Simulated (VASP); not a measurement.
Tl, 1 atom in the cell. The structure is cubic, space group Fm-3m (No. 225). The conventional cell has a = 5.093 Å, b = 5.093 Å, c = 5.093 Å, α = 90.00°, β = 90.00°, γ = 90.00°. Tl (site symmetry m-3m) has 12 Tl at 3.60 Å within 4.7 Å. 

* Program: VASP 6.6.1
* Task: electric field gradients
* Functional: PBE
* Potentials or basis: VASP PAW PBE potentials, release 64 (Tl_d)
* Cutoff: 520 eV
* k mesh: 14 × 14 × 14
* Occupations: tetrahedron
* Spin: no spin polarisation
* Dipole correction: no
* Further INCAR settings: ALGO = Normal; EDIFF = 1e-08; NBANDS = 12

Potentials or basis: VASP PAW PBE potentials, release 64 (Tl_d).

Run with:

```sh
$ cat potpaw_PBE.64/Tl_d/POTCAR > POTCAR
$ mpirun -np 1 vasp_std > vasp.out
```

Hardware: 1 thread of AMD EPYC 7R13 (shared host).

Problem. Estimate the wall time of this run.

Solution. Run time: 71 s on 1 thread of AMD EPYC 7R13 (shared host), peak memory 0.15 GiB. Counts: scf iterations 12, k points 104.
